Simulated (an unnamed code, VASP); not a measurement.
## One calculation of Ti, two programs

INCAR

```
SYSTEM = Ti
PREC = Accurate
ENCUT = 500
EDIFF = 1E-7
ISMEAR = -1
SIGMA = 0.1
LREAL = .False.
LASPH = .True.
NELM = 120
ALGO = Normal
ISIF = 3
LWAVE = .False.
LCHARG = .False.
GGA = RE
IBRION = 2
NSW = 80
EDIFFG = -0.01
GGA_COMPAT = .False.
NELMIN = 4
```

Contents of KPOINTS:

```
Automatic mesh
0
Gamma
  13 13 13
  0 0 0
```

Contents of POSCAR:

```
Ti
1.0
    0.0000000000      2.0668332624      2.0668332624
    2.0668332624      0.0000000000      2.0668332624
    2.0668332624      2.0668332624      0.0000000000
Ti
1
Direct
    0.0000000000      0.0000000000      0.0000000000
```

Input for the unnamed code:

```yaml
crystal:
  lattice:
    - [0.0, 2.0668332624, 2.0668332624]
    - [2.0668332624, 0.0, 2.0668332624]
    - [2.0668332624, 2.0668332624, 0.0]
  atoms:
    - { symbol: Ti, position: [0.0, 0.0, 0.0] }
hamiltonian:
  xc: revpbe
  pseudopotentials:
    kind: paw
    paw:
      Ti: "pseudopotentials/Ti.paw"
basis:
  ecutwfc: 420
  fft_grid_basis: typed
kpoints:
  mp_grid: { grid: [13, 13, 13], shift: [0, 0, 0] }
magnetization:
  spin_polarized: false
scf:
  occupations: { method: fermi_dirac, width: 0.1 }
relax:
  max_steps: 60
  f_tol: 0.01
  cell: {}
output:
  write_density: true
  write_potential: true
  elf: true
  volumetric_format: npy
```

Alike in both runs: task relaxation of cell and atoms; functional revPBE; k mesh 13 × 13 × 13; occupations fermi-dirac, width 0.1 eV; no spin polarisation.

```csv
,VASP,unnamed code
version,VASP 6.6.1,unnamed code
potentials or method,"VASP PAW PBE potentials, release 64 (Ti_sv)","plane waves (420 eV) with PAW, scalar-relativistic"
plane-wave cutoff (eV),500,420
valence electrons in the cell,12,12
```

```tsv
	VASP	unnamed code	unnamed code less VASP
relaxed volume (Å³/atom)	17.76	17.81	+0.054
relaxed length of the cell vector where the two differ most in proportion (Å)	2.928	2.931	+0.0030
```

VASP's potentials were made for PBE, not for revPBE.
